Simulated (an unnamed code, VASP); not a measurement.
## One calculation of KRe3, two programs

INCAR

```
ALGO = Normal
EDIFF = 1E-6
EDIFFG = -0.04
ENCUT = 600
GGA = PE
IBRION = 2
ISIF = 3
ISMEAR = 0
LASPH = True
LCHARG = False
LREAL = False
LWAVE = False
NELM = 60
NSW = 90
PREC = Accurate
SIGMA = 0.1
```

The input KPOINTS:

```
k-points
0
Gamma
  4 4 4
```

POSCAR

```
KRe3
1.0
    4.2782112200      0.0000000000      0.0000000000
    0.0000000000      4.2782112200      0.0000000000
    0.0000000000      0.0000000000      5.6030654900
K Re
1 3
Direct
    0.0000000000      0.0000000000      0.5000000000
    0.5000000000      0.5000000000      0.3097275200
    0.5000000000      0.5000000000      0.6902724800
    0.0000000000      0.0000000000      0.0000000000
```

Input for the unnamed code:

```yaml
crystal:
  lattice:
    - [4.27821122, 0.0, 0.0]
    - [0.0, 4.27821122, 0.0]
    - [0.0, 0.0, 5.60306549]
  atoms:
    - { symbol: K, position: [0.0, 0.0, 0.5] }
    - { symbol: Re, position: [0.5, 0.5, 0.30972752] }
    - { symbol: Re, position: [0.5, 0.5, 0.69027248] }
    - { symbol: Re, position: [0.0, 0.0, 0.0] }
basis:
  ecutwfc: 420
kpoints:
  mp_grid: { grid: [4, 4, 4] }
hamiltonian:
  xc: pbe
scf:
  occupations: { method: gaussian, width: 0.1 }
  lower_state_search: "off"
output:
  forces: true
  stress: true
  eigenvalues: true
relax:
  adjacent_minimum: "off"
  f_tol: 0.04
  max_steps: 70
  cell: { stress_tol: 0.4 }
```

Alike in both runs: task relaxation of cell and atoms; functional PBE; k mesh 4 × 4 × 4; occupations gaussian, width 0.1 eV; no spin polarisation.

|  | VASP | unnamed code |
| --- | --- | --- |
| version | VASP 6.6.1 | unnamed code |
| potentials or method | VASP PAW PBE potentials, release 64 (K_sv, Re) | scalar-relativistic, plane waves, PAW |
| plane-wave cutoff (eV) | 600 | 420 |
| valence electrons in the cell | 30 | 54 |

|  | VASP | unnamed code | unnamed code less VASP |
| --- | --- | --- | --- |
| gap on the k mesh at the Fermi level, each at its own relaxed structure (eV) | none | none | - |
| relaxed volume (Å³/atom) | 21.21 | 21.18 | -0.034 |
| relaxed length of the cell vector where the two differ most in proportion (Å) | 8.633 | 8.684 | +0.0504 |

A gap of «none» marks a metal or a gap that the smearing closes. VASP's potentials hold 30 valence electrons a cell and the unnamed code's 54, so a difference there can come from the potentials and not from the codes.

The k mesh is coarse, so the values compare programs but aren't converged. Spin-orbit coupling is off throughout. Noted on VASP's run: the volume moved by over 15 %.

Cost of the runs:

- unnamed code: 42 s of wall time on 1 thread of an Intel Xeon Platinum 8488C (Sapphire Rapids), started by `dft run input.yaml --threads 1 --pin off --max-ram 2560MiB --backend cpu --events-out ev --progress --plain --runs-dir out`.

Each time is that of a single run on a host shared with other jobs, which can slow it. The unnamed code's time covers its whole relaxation, of 27 steps. The unnamed code was a development build. These times show the scale of the cost.
